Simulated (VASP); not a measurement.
# Al3Cl in VASP: notebook, part 2 of 2

VASP 6.6.1.

## 3. Single point, PBE

File INCAR:

```
PREC = Accurate
ENCUT = 500
EDIFF = 1E-6
ISMEAR = 0
SIGMA = 0.2
LREAL = F
LASPH = T
NELM = 120
ALGO = Normal
ISIF = 2
LWAVE = F
LCHARG = F
GGA = PE
NBANDS = 16
GGA_COMPAT = F
```

File KPOINTS:

```
regular mesh
0
Gamma
  5 5 5
```

File POSCAR:

```
Al3Cl
1.0
    4.3628000000      0.0000000000      0.0000000000
    0.0000000000      4.3628000000      0.0000000000
    0.0000000000      0.0000000000      4.3628000000
Al Cl
3 1
Direct
    0.0000000000      0.5000000000      0.5000000000
    0.5000000000      0.0000000000      0.5000000000
    0.5000000000      0.5000000000      0.0000000000
    0.0000000000      0.0000000000      0.0000000000
```

Potentials or basis: VASP PAW PBE potentials, release 64 (Al, Cl).

On the command line:

```sh
$ cat potpaw_PBE.64/Al/POTCAR potpaw_PBE.64/Cl/POTCAR > POTCAR
$ mpirun -np 1 vasp_std > vasp.out
```

OUTCAR:

```text
PREC = Accurate
   ENCUT = 500
   EDIFF = 1E-6
   ISMEAR = 0
   LREAL = F
   LASPH = T
   NELM = 120
   ISIF = 2
   GGA = PE

 ion  position               nearest neighbor table
   1  0.000  0.500  0.500-   2 3.08   3 3.08   3 3.08   2 3.08   2 3.08   3 3.08   3 3.08   2 3.08

   2  0.500  0.000  0.500-   1 3.08   3 3.08   3 3.08   1 3.08   3 3.08   3 3.08   1 3.08   1 3.08

   3  0.500  0.500  0.000-   1 3.08   2 3.08   1 3.08   2 3.08   2 3.08   2 3.08   1 3.08   1 3.08

   4  0.000  0.000  0.000-

  LATTYP: Found a simple cubic cell.
 ALAT       =     4.3628000000

  Lattice vectors:

 A1 = (   4.3628000000,   0.0000000000,   0.0000000000)
 A2 = (   0.0000000000,   4.3628000000,   0.0000000000)
 A3 = (   0.0000000000,   0.0000000000,   4.3628000000)

Analysis of symmetry for initial positions (statically):
=====================================================================
 Subroutine PRICEL returns:
 Original cell was already a primitive cell.

 Routine SETGRP: Setting up the symmetry group for a
 simple cubic supercell.

 Subroutine GETGRP returns: Found 48 space group operations
 (whereof 48 operations were pure point group operations)
 out of a pool of 48 trial point group operations.

The static configuration has the point symmetry O_h .

Analysis of symmetry for dynamics (positions and initial velocities):
=====================================================================
 Subroutine PRICEL returns:
 Original cell was already a primitive cell.

 Routine SETGRP: Setting up the symmetry group for a
 simple cubic supercell.

 Subroutine GETGRP returns: Found 48 space group operations
 (whereof 48 operations were pure point group operations)
 out of a pool of 48 trial point group operations.

The dynamic configuration has the point symmetry O_h .
[... 105 lines left out ...]
   IALGO  =     38    algorithm
   IMIX   =      4    mixing-type and parameters
     AMIX     =   0.40;   BMIX     =  1.00
     AMIX_MAG =   1.60;   BMIX_MAG =  1.00
  volume/ion in A,a.u.               =      20.76       140.10
  Fermi-wavevector in a.u.,A,eV,Ry     =   0.945546  1.786824 12.164398  0.894058
  Thomas-Fermi vector in A             =   2.073458
   LORBIT       =      0    0 simple, 1 ext, 2 COOP (PROOUT), +10 PAW based schemes
   GGA     = PE    functional components
   LHFCALC =     F    Hartree Fock is set to
   AEXX    =    0.0000 exact exchange contribution
   IVDW    =     0    specifies the selected vdW correction
   LEPSILON=     F    determine dielectric tensor
   LRPA    =     F    only Hartree local field effects (RPA)
 non-spin polarized calculation
 Gauss-broadening in eV      SIGMA  =   0.20
  energy-cutoff  :      500.00
  volume of cell :       83.04
 maximum number of plane-waves:      2121
 NGX is ok and might be reduce to    32
   NGX = 15   NGY = 15   NGZ = 15

 number of electron      16.0000005 magnetization

 Free energy of the ion-electron system (eV)
  ---------------------------------------------------
  ext. energy  EPLUGINS =         0.00000000
  ---------------------------------------------------
  free energy    TOTEN  =       -12.01962775 eV

  energy without entropy =      -11.96018967  energy(sigma->0) =      -11.98990871

 E-fermi :   5.7684     XC(G=0):  -9.4402

 val. band max:        5.7602738752   @ k =   0.4000   0.4000   0.2000
 cond. band min:       5.8764497352   @ k =   0.2000   0.2000   0.0000
 fundamental gap:      0.1161758600
 Fermi energy:         5.7684029454

 k-point     1 :       0.0000    0.0000    0.0000
  band No.  band energies     occupation
      1     -10.8808      2.00000
      2      -1.8760      2.00000
      3       0.4593      2.00000
      4       0.4593      2.00000
      5       0.4593      2.00000
      6       4.2274      2.00000
[... 167 lines left out ...]
      3      -0.4068      2.00000
      4      -0.4068      2.00000
      5       1.3418      2.00000
      6       2.1187      2.00000
[... 8 lines left out ...]
     15      13.7487      0.00000
     16      14.3315      0.00000

------------------------ aborting loop because EDIFF is reached ----------------------------------------

  FORCE on cell =-STRESS in cart. coord.  units (eV):
  Direction    XX          YY          ZZ          XY          YZ          ZX
  --------------------------------------------------------------------------------------
  -------------------------------------------------------------------------------------
  Total       -0.2560377     -0.2560377     -0.2560377      0.0000000      0.0000000     -0.0000000
  in kB       -4.9399054     -4.9399054     -4.9399054      0.0000000      0.0000000     -0.0000000
  external PRESSURE =      -4.9399054 kB  Pullay stress =       0.0000000 kB

 VOLUME and BASIS-vectors are now :
 -----------------------------------------------------------------------------
  energy-cutoff  :      500.00
  volume of cell :       83.04
      direct lattice vectors                 reciprocal lattice vectors
     4.362800000  0.000000000  0.000000000     0.229210599  0.000000000  0.000000000
     0.000000000  4.362800000  0.000000000     0.000000000  0.229210599  0.000000000
     0.000000000  0.000000000  4.362800000     0.000000000  0.000000000  0.229210599

 POSITION                                       TOTAL-FORCE (eV/Angst)
 -----------------------------------------------------------------------------------
      0.00000      2.18140      2.18140         0.000000      0.000000      0.000000
      2.18140      0.00000      2.18140         0.000000      0.000000      0.000000
      2.18140      2.18140      0.00000         0.000000      0.000000      0.000000
      0.00000      0.00000      0.00000         0.000000      0.000000      0.000000
 -----------------------------------------------------------------------------------
    total drift:                               -0.000000      0.000000     -0.000000

  FREE ENERGIE OF THE ION-ELECTRON SYSTEM (eV)
  ---------------------------------------------------
  free  energy   TOTEN  =       -12.0196277503 eV

  energy  without entropy=      -11.9601896734  energy(sigma->0) =      -11.98990871
```

stdout:

```text
POSCAR found type information on POSCAR AlCl
 POSCAR found :  2 types and       4 ions
 scaLAPACK will be used
 LDA part: xc-table for (Slater+PW92), standard interpolation
 POSCAR, INCAR and KPOINTS ok, starting setup
 FFT: planning ... GRIDC
 FFT: planning ... GRID_SOFT
 FFT: planning ... GRID
 WAVECAR not read
 entering main loop
```

Wall time 9.3 s (1 thread of Intel Xeon 6975P-C, shared host); peak memory 0.17 GiB.

Results:

- Free energy: -12.0196 eV
- Pressure: -0.5 GPa
- Band gap on the k mesh: zero (band 8 reaches 6.14 eV, above the bottom of band 9 at 5.41 eV)

## 4. Single point, PBE

INCAR: that of step 3 with these lines changed.

```diff
@@ -13,3 +13,3 @@
 GGA = PE
-NBANDS = 16
+NBANDS = 26
 GGA_COMPAT = F
```

File KPOINTS:

```
Automatic mesh
0
Gamma
  3 3 3
```

File POSCAR:

```
Al3Cl
1.0
    0.0000000000      4.3512023869      4.3512023869
    4.3512023869      0.0000000000      4.3512023869
    4.3512023869      4.3512023869      0.0000000000
Al Cl
6 2
Direct
    0.2499177118      0.7500822882      0.7500822882
    0.7500822882      0.2499177118      0.2499177118
    0.7500822882      0.2499177118      0.7500822882
    0.2499177118      0.7500822882      0.2499177118
    0.7500822882      0.7500822882      0.2499177118
    0.2499177118      0.2499177118      0.7500822882
    0.2500000000      0.2500000000      0.2500000000
    0.7500000000      0.7500000000      0.7500000000
```

Potentials or basis: VASP PAW PBE potentials, release 64 (Al, Cl).

On the command line:

```sh
$ cat potpaw_PBE.64/Al/POTCAR potpaw_PBE.64/Cl/POTCAR > POTCAR
$ mpirun -np 1 vasp_std > vasp.out
```

OUTCAR:

```text
PREC = Accurate
   ENCUT = 500
   EDIFF = 1E-6
   ISMEAR = 0
   LREAL = F
   LASPH = T
   NELM = 120
   ISIF = 2
   GGA = PE

 ion  position               nearest neighbor table
   1  0.250  0.750  0.750-   3 3.08   4 3.08   5 3.08   6 3.08   5 3.08   3 3.08   4 3.08   6 3.08

   2  0.750  0.250  0.250-   3 3.08   4 3.08   5 3.08   6 3.08   5 3.08   3 3.08   4 3.08   6 3.08

   3  0.750  0.250  0.750-   1 3.08   2 3.08   5 3.08   6 3.08   5 3.08   2 3.08   1 3.08   6 3.08

   4  0.250  0.750  0.250-   1 3.08   2 3.08   5 3.08   6 3.08   2 3.08   1 3.08   5 3.08   6 3.08

   5  0.750  0.750  0.250-   1 3.08   2 3.08   3 3.08   4 3.08   3 3.08   2 3.08   1 3.08   4 3.08

   6  0.250  0.250  0.750-   1 3.08   2 3.08   3 3.08   4 3.08   3 3.08   2 3.08   1 3.08   4 3.08

   7  0.250  0.250  0.250-
   8  0.750  0.750  0.750-

  LATTYP: Found a face centered cubic cell.
 ALAT       =     8.7024047738

  Lattice vectors:

 A1 = (   0.0000000000,   4.3512023869,   4.3512023869)
 A2 = (   4.3512023869,   0.0000000000,   4.3512023869)
[... 171 lines left out ...]
 cond. band min:       6.0507903883   @ k =  -0.3333   0.3333   0.0000
 fundamental gap:      0.2908463924
 Fermi energy:         5.9043402591

 k-point     1 :       0.0000    0.0000    0.0000
  band No.  band energies     occupation
      1     -10.8289      2.00000
      2     -10.5512      2.00000
      3      -1.8112      2.00000
      4      -0.3340      2.00000
      5      -0.3340      2.00000
      6      -0.3340      2.00000
[... 105 lines left out ...]
     25       9.8987      0.00000
     26       9.9911      0.00000

------------------------ aborting loop because EDIFF is reached ----------------------------------------

  FORCE on cell =-STRESS in cart. coord.  units (eV):
  Direction    XX          YY          ZZ          XY          YZ          ZX
  --------------------------------------------------------------------------------------
  -------------------------------------------------------------------------------------
  Total       -0.0516614     -0.0516614     -0.0516614      0.0000000     -0.0000000     -0.0000000
  in kB       -0.5023644     -0.5023644     -0.5023644      0.0000000     -0.0000000     -0.0000000
  external PRESSURE =      -0.5023644 kB  Pullay stress =       0.0000000 kB

 VOLUME and BASIS-vectors are now :
 -----------------------------------------------------------------------------
  energy-cutoff  :      500.00
  volume of cell :      164.76
      direct lattice vectors                 reciprocal lattice vectors
     0.000000000  4.351202387  4.351202387    -0.114910766  0.114910766  0.114910766
     4.351202387  0.000000000  4.351202387     0.114910766 -0.114910766  0.114910766
     4.351202387  4.351202387  0.000000000     0.114910766  0.114910766 -0.114910766

 POSITION                                       TOTAL-FORCE (eV/Angst)
 -----------------------------------------------------------------------------------
      6.52752      4.35120      4.35120        -0.002566      0.000000      0.000000
      2.17489      4.35120      4.35120         0.002566      0.000000      0.000000
      4.35120      6.52752      4.35120        -0.000000     -0.002566      0.000000
      4.35120      2.17489      4.35120        -0.000000      0.002566      0.000000
      4.35120      4.35120      6.52752        -0.000000      0.000000     -0.002566
      4.35120      4.35120      2.17489        -0.000000      0.000000      0.002566
      2.17560      2.17560      2.17560        -0.000000      0.000000      0.000000
      6.52680      6.52680      6.52680        -0.000000      0.000000      0.000000
 -----------------------------------------------------------------------------------
    total drift:                               -0.000000     -0.000000     -0.000000

  FREE ENERGIE OF THE ION-ELECTRON SYSTEM (eV)
  ---------------------------------------------------
  free  energy   TOTEN  =       -24.0175002037 eV

  energy  without entropy=      -23.9253421238  energy(sigma->0) =      -23.97142116
```

OSZICAR:

```text
N       E                     dE             d eps       ncg     rms          rms(c)
DAV:   1     0.969385294902E+02    0.96939E+02   -0.11619E+04   208   0.979E+02
DAV:   2    -0.125033424631E+02   -0.10944E+03   -0.10128E+03   282   0.145E+02
DAV:   3    -0.241845922302E+02   -0.11681E+02   -0.11432E+02   254   0.456E+01
DAV:   4    -0.243783530420E+02   -0.19376E+00   -0.19336E+00   264   0.734E+00
DAV:   5    -0.243814297528E+02   -0.30767E-02   -0.30764E-02   272   0.976E-01    0.122E+01
DAV:   6    -0.241123379023E+02    0.26909E+00   -0.22246E-01   256   0.191E+00    0.746E+00
DAV:   7    -0.240194197446E+02    0.92918E-01   -0.28530E-01   228   0.182E+00    0.680E-01
DAV:   8    -0.240179185295E+02    0.15012E-02   -0.15932E-02   240   0.554E-01    0.123E-01
DAV:   9    -0.240174852942E+02    0.43324E-03   -0.18059E-03   246   0.200E-01    0.884E-02
DAV:  10    -0.240174963033E+02   -0.11009E-04   -0.15257E-04   256   0.580E-02    0.467E-02
DAV:  11    -0.240174989492E+02   -0.26459E-05   -0.13225E-05   254   0.157E-02    0.145E-02
DAV:  12    -0.240175007073E+02   -0.17581E-05   -0.41001E-06   226   0.942E-03    0.618E-03
DAV:  13    -0.240175002037E+02    0.50362E-06   -0.61427E-07   122   0.368E-03
   1 F= -.24017500E+02 E0= -.23971421E+02  d E =-.921581E-01
```

stdout:

```text
POSCAR found type information on POSCAR AlCl
 POSCAR found :  2 types and       8 ions
 scaLAPACK will be used
 LDA part: xc-table for (Slater+PW92), standard interpolation
 POSCAR, INCAR and KPOINTS ok, starting setup
 FFT: planning ... GRIDC
 FFT: planning ... GRID_SOFT
 FFT: planning ... GRID
 WAVECAR not read
 entering main loop
```

Run time: 36 s. Hardware: 1 thread of Intel Xeon 6975P-C, shared host; peak memory 0.31 GiB.

Results:

```yaml
Free_energy: -24.0175 eV
Pressure: -0.1 GPa
Band_gap_on_the_k_mesh: zero (band 16 reaches 6.24 eV, above the bottom of band 17 at 5.63 eV)
```

Forces on the atoms (eV/Å):
```
Al  -0.003  0.000  0.000
Al   0.003  0.000  0.000
Al   0.000 -0.003  0.000
Al   0.000  0.003  0.000
Al   0.000  0.000 -0.003
Al   0.000  0.000  0.003
Cl   0.000  0.000  0.000
Cl   0.000  0.000  0.000
```

Caveat: the k points lie up to 0.42 Å⁻¹ apart.

## 5. Single point, PBE

This run uses another cell than the first one, of 39.60 Å³/atom, 1.909 times its volume.

File INCAR:

```
ALGO     = Normal         # electronic algorithm
EDIFF    = 1E-6           # SCF threshold, eV
ENCUT    = 500            # plane-wave cutoff, eV
GGA      = PE             # functional
GGA_COMPAT= False        
ISIF     = 2              # what is computed and relaxed
ISMEAR   = 0              # smearing method
LASPH    = True           # aspherical terms in the spheres
LCHARG   = False          # write CHGCAR
LREAL    = False          # projectors in reciprocal space
LWAVE    = False          # write WAVECAR
NBANDS   = 16             # bands
NELM     = 120            # most SCF steps
PREC     = Accurate       # precision mode
SIGMA    = 0.2            # smearing width, eV
```

File KPOINTS:

```
k-points
0
Gamma
  5 5 5
```

File POSCAR:

```
Al3Cl
1.0
    5.4108257051      0.0000000000      0.0000000000
    0.0000000000      5.4108257051      0.0000000000
    0.0000000000      0.0000000000      5.4108257051
Al Cl
3 1
Direct
    0.0000000000      0.5000000000      0.5000000000
    0.5000000000      0.0000000000      0.5000000000
    0.5000000000      0.5000000000      0.0000000000
    0.5000000000      0.5000000000      0.5000000000
```

On the command line:

```sh
$ cat potpaw_PBE.64/Al/POTCAR potpaw_PBE.64/Cl/POTCAR > POTCAR
$ mpirun -np 1 vasp_std > vasp.out
```

Run time: 27 s. Hardware: 1 thread of Intel Xeon 6975P-C, shared host; peak memory 0.23 GiB.

It converged, with:

```yaml
Free_energy: -9.2624 eV
Pressure: 0.1 GPa
Band_gap_on_the_k_mesh: zero (band 8 reaches 2.71 eV, above the bottom of band 9 at 0.67 eV)
```

Levels at points of the mesh, in eV from the Fermi level:
| k point | band 3 | band 4 | band 5 | band 6 | band 7 | band 8 | band 9 | band 10 | band 11 | band 12 |
| --- | --- | --- | --- | --- | --- | --- | --- | --- | --- | --- |
| (0.00, 0.00, 0.00) | -6.30 | -6.30 | -4.96 | -2.97 | -2.97 | 1.34 | 1.34 | 1.34 | 2.75 | 2.75 |

## 6. Overview

```tsv
cell	k mesh	gap on the mesh (eV)	pressure (GPa)
a = 4.362 Å, 4 atoms	5 × 5 × 5	none	-0.5
a = 4.363 Å, 4 atoms	5 × 5 × 5	none	-0.5
a = 6.154 Å, angles 60.0°, 8 atoms	3 × 3 × 3	none	-0.1
a = 5.411 Å, 4 atoms	5 × 5 × 5	none	0.1
```

Alike in all rows: task single point; level PBE; potentials or basis VASP PAW PBE potentials, release 64 (Al, Cl); no spin polarisation; cutoff (eV) 500; smearing gaussian 0.2 eV.

Caveats: some runs use coarse meshes.

Total energies depend on the potentials used, so only differences within one code and one set of settings carry meaning.
